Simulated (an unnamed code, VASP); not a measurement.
# HfCl3 in VASP and in the unnamed code

```xyz
4
Lattice="15.0000 0.0000 0.0000 0.0000 15.5000 0.0000 0.0000 0.0000 16.0000" Properties=species:S:1:pos:R:3 pbc="T T T"
Hf    7.5000    7.7500    7.9972
Cl    9.8130    7.7415    7.9861
Cl    6.3510    9.7571    8.0302
Cl    6.3359    5.7513    7.9865
```

Alike in both runs: functional PBE; dispersion D3(BJ); k mesh 1 × 1 × 1; occupations gaussian, width 0.005 eV; collinear spin.

The unnamed code relaxed the structure, and its values are those at the end. VASP's run is a single point on that final structure, the one shown.

|  | VASP | unnamed code |
| --- | --- | --- |
| version | VASP 6.6.1 | unnamed code |
| potentials or method | VASP PAW PBE potentials, release 64 (Hf_pv, Cl) | scalar-relativistic, plane waves, PAW |
| plane-wave cutoff (eV) | 400 | 420 |
| valence electrons in the cell | 31 | 47 |

The unnamed code gave:

```
gap on the k mesh at the Fermi level (eV)                     : 1.61
rms of the force components (eV/Å)                            : 0.001
net moment per atom (μB)                                      : 0.25
size of the moment on the site where the two differ most (μB) : 0.30
```

Problem. Which values does VASP return?

Solution. gap on the k mesh at the Fermi level (eV): 1.59; rms of the force components (eV/Å): 0.044; net moment per atom (μB): 0.25; size of the moment on the site where the two differ most (μB): 0.57.

Site moments also hang on the region over which each program counts them. VASP's potentials hold 31 valence electrons a cell and the unnamed code's 47, so a difference there can come from the potentials and not from the codes.

Spin-orbit coupling is off throughout.
